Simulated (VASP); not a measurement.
# Ge (Fd-3m) in VASP: single point with LDA

Aim: the single point of Ge with LDA.

Everything below comes from runs of VASP 6.6.1. Logs are shortened: lines on timing, memory, paths and dates and some standing lists are left out, and cuts for length are marked.

### Step 1. The cell of the first run

The structure is cubic, space group Fd-3m (No. 227). Conventional cell: a = 5.676 Å, b = 5.676 Å, c = 5.676 Å, α = 90.00°, β = 90.00°, γ = 90.00°. Within 3.2 Å of Ge (site symmetry -43m) lie 4 Ge at 2.46 Å.

### Step 2. Single point, LDA

Contents of INCAR:

```
SYSTEM = Ge
ALGO = Normal
EDIFF = 1E-6
ENCUT = 500
GGA_COMPAT = .False.
ISIF = 2
ISMEAR = 0
LASPH = .True.
LCHARG = .False.
LREAL = .False.
LWAVE = .False.
NBANDS = 21
NELM = 120
PREC = Accurate
SIGMA = 0.1
```

Contents of KPOINTS:

```
k-points
0
Gamma
  12 12 12
  0 0 0
```

Contents of POSCAR:

```
Ge
1.0
    0.0000000000      2.8378582441      2.8378582441
    2.8378582441      0.0000000000      2.8378582441
    2.8378582441      2.8378582441      0.0000000000
Ge
2
Direct
    0.0000000000      0.0000000000      0.0000000000
    0.2500000000      0.2500000000      0.2500000000
```

Potentials or basis: VASP PAW LDA potentials, release 64 (Ge_d).

Started as:

```sh
$ cat potpaw_LDA.64/Ge_d/POTCAR > POTCAR
$ mpirun -np 1 vasp_std > vasp.out
```

OUTCAR:

```text
SYSTEM = Ge
   EDIFF = 1E-6
   ENCUT = 500
   ISIF = 2
   ISMEAR = 0
   LASPH = .True.
   LREAL = .False.
   NELM = 120
   PREC = Accurate

 ion  position               nearest neighbor table
   1  0.000  0.000  0.000-   2 2.46   2 2.46   2 2.46   2 2.46
   2  0.250  0.250  0.250-   1 2.46   1 2.46   1 2.46   1 2.46

  LATTYP: Found a face centered cubic cell.
 ALAT       =     5.6757164882

  Lattice vectors:

 A1 = (   0.0000000000,   2.8378582441,   2.8378582441)
 A2 = (   2.8378582441,   0.0000000000,   2.8378582441)
 A3 = (   2.8378582441,   2.8378582441,   0.0000000000)

Analysis of symmetry for initial positions (statically):
=====================================================================
 Subroutine PRICEL returns:
 Original cell was already a primitive cell.

 Routine SETGRP: Setting up the symmetry group for a
 face centered cubic supercell.

 Subroutine GETGRP returns: Found 48 space group operations
 (whereof 24 operations were pure point group operations)
 out of a pool of 48 trial point group operations.

The static configuration has the point symmetry T_d .
 The point group associated with its full space group is O_h .

Analysis of symmetry for dynamics (positions and initial velocities):
=====================================================================
 Subroutine PRICEL returns:
 Original cell was already a primitive cell.

 Routine SETGRP: Setting up the symmetry group for a
 face centered cubic supercell.

 Subroutine GETGRP returns: Found 48 space group operations
 (whereof 24 operations were pure point group operations)
 out of a pool of 48 trial point group operations.

The dynamic configuration has the point symmetry T_d .
 The point group associated with its full space group is O_h .

 Subroutine INISYM returns: Found 48 space group operations
 (whereof 24 operations are pure point group operations),
 and found     1 'primitive' translations

----------------------------------------------------------------------------------------

                                     Primitive cell

  volume of cell :      45.7090

  direct lattice vectors                    reciprocal lattice vectors
     0.000000000  2.837858244  2.837858244    -0.176189209  0.176189209  0.176189209
     2.837858244  0.000000000  2.837858244     0.176189209 -0.176189209  0.176189209
     2.837858244  2.837858244  0.000000000     0.176189209  0.176189209 -0.176189209

  length of vectors
     4.013337617  4.013337617  4.013337617     0.305168662  0.305168662  0.305168662

  position of ions in fractional coordinates (direct lattice)
[... 67 lines left out ...]
   NGX,Y,Z   is equivalent  to a cutoff of  12.43, 12.43, 12.43 a.u.
   NGXF,Y,Z  is equivalent  to a cutoff of  24.85, 24.85, 24.85 a.u.
 SYSTEM =  Ge
   PREC   = accura    normal or accurate (medium, high low for compatibility)
   ISTART =      0    job   : 0-new  1-cont  2-samecut
   ICHARG =      2    charge: 1-file 2-atom 10-const
   ISPIN  =      1    spin polarized calculation?
   LNONCOLLINEAR =      F non collinear calculations
   LSORBIT =      F    spin-orbit coupling
   LASPH  =      T    aspherical Exc in radial PAW
   ENCUT  =  500.0 eV  36.75 Ry    6.06 a.u.   7.32  7.32  7.32*2*pi/ulx,y,z
   NELM   =    120;   NELMIN=  2; NELMDL= -5     # of ELM steps
   EDIFF  = 0.1E-05   stopping-criterion for ELM
   LREAL  =      F    real-space projection
[... 7 lines left out ...]
   TEBEG  =    0.0;   TEEND  =   0.0 temperature during run
   PSTRESS=    0.0 pullay stress
   NELECT =      28.0000    total number of electrons
   NUPDOWN=      -1.0000    fix difference up-down
   EMIN   =  10.00;   EMAX   =-10.00  energy-range for DOS
   EFERMI =   0.00;   METHOD = LEGACY
   ISMEAR =     0;   SIGMA  =   0.10  broadening in eV -4-tet -1-fermi 0-gaus
   EFERMI_NEDOS =   21; number of points for ismear=-14 and -15
   IALGO  =     38    algorithm
   IMIX   =      4    mixing-type and parameters
     AMIX     =   0.40;   BMIX     =  1.00
     AMIX_MAG =   1.60;   BMIX_MAG =  1.00
  volume/ion in A,a.u.               =      22.85       154.23
  Fermi-wavevector in a.u.,A,eV,Ry     =   1.390359  2.627397 26.301380  1.933097
  Thomas-Fermi vector in A             =   2.514301
   LORBIT       =      0    0 simple, 1 ext, 2 COOP (PROOUT), +10 PAW based schemes
   GGA     = CA    functional components
   LHFCALC =     F    Hartree Fock is set to
   AEXX    =    0.0000 exact exchange contribution
   IVDW    =     0    specifies the selected vdW correction
   LEPSILON=     F    determine dielectric tensor
   LRPA    =     F    only Hartree local field effects (RPA)
 non-spin polarized calculation
 Gauss-broadening in eV      SIGMA  =   0.10
  energy-cutoff  :      500.00
  volume of cell :       45.71
 maximum number of plane-waves:      1211
 NGX is ok and might be reduce to    30
   NGX = 15   NGY = 15   NGZ = 15

 number of electron      28.0000014 magnetization

 Free energy of the ion-electron system (eV)
  ---------------------------------------------------
  ext. energy  EPLUGINS =         0.00000000
  ---------------------------------------------------
  free energy    TOTEN  =       -10.38427254 eV

  energy without entropy =      -10.38389919  energy(sigma->0) =      -10.38408586

 E-fermi :   4.6135     XC(G=0): -10.2439

 val. band max:        4.4686206244   @ k =  -0.0833   0.0833   0.0000
 cond. band min:       4.6309443505   @ k =   0.0000   0.0000   0.0000
 fundamental gap:      0.1623237261
 Fermi energy:         4.6135190693

 k-point     1 :       0.0000    0.0000    0.0000
  band No.  band energies     occupation
      1     -20.2957      2.00000
      2     -20.2957      2.00000
      3     -20.2957      2.00000
      4     -20.2596      2.00000
      5     -20.2596      2.00000
      6     -20.0542      2.00000
[... 565 lines left out ...]
     20      14.2626      0.00000
     21      14.8155      0.00000

 [... further k-points ...]
[... 5 lines left out ...]
  --------------------------------------------------------------------------------------
  -------------------------------------------------------------------------------------
  Total       -0.5159107     -0.5159107     -0.5159107      0.0000000      0.0000000     -0.0000000
  in kB      -18.0835234    -18.0835234    -18.0835234      0.0000000      0.0000000     -0.0000000
  external PRESSURE =     -18.0835234 kB  Pullay stress =       0.0000000 kB

 VOLUME and BASIS-vectors are now :
 -----------------------------------------------------------------------------
  energy-cutoff  :      500.00
  volume of cell :       45.71
      direct lattice vectors                 reciprocal lattice vectors
     0.000000000  2.837858244  2.837858244    -0.176189209  0.176189209  0.176189209
     2.837858244  0.000000000  2.837858244     0.176189209 -0.176189209  0.176189209
     2.837858244  2.837858244  0.000000000     0.176189209  0.176189209 -0.176189209

 POSITION                                       TOTAL-FORCE (eV/Angst)
 -----------------------------------------------------------------------------------
      0.00000      0.00000      0.00000         0.000000      0.000000      0.000000
      1.41893      1.41893      1.41893        -0.000000     -0.000000     -0.000000
 -----------------------------------------------------------------------------------
    total drift:                                0.000000      0.000000      0.000000

  FREE ENERGIE OF THE ION-ELECTRON SYSTEM (eV)
  ---------------------------------------------------
  free  energy   TOTEN  =       -10.3842725409 eV

  energy  without entropy=      -10.3838991871  energy(sigma->0) =      -10.38408586
```

stdout:

```text
POSCAR found type information on POSCAR Ge
 POSCAR found :  1 types and       2 ions
 scaLAPACK will be used
 LDA part: xc-table for (Slater(with rela. corr.)+CA(PZ))
 , standard interpolation
 POSCAR, INCAR and KPOINTS ok, starting setup
 FFT: planning ... GRIDC
 FFT: planning ... GRID_SOFT
 FFT: planning ... GRID
 WAVECAR not read
 entering main loop
```

Wall time 50 s (1 thread of Intel Xeon 8481C, shared host); peak memory 0.18 GiB.

Results:

```
Free energy            : -10.3843 eV
Pressure               : -1.8 GPa
Band gap on the k mesh : zero (filled and empty bands touch)
```

Caveat: semilocal functionals underestimate gaps, and a narrow one can read as zero.

The gap in the log of VASP goes by the Fermi energy; the results here count the filled bands.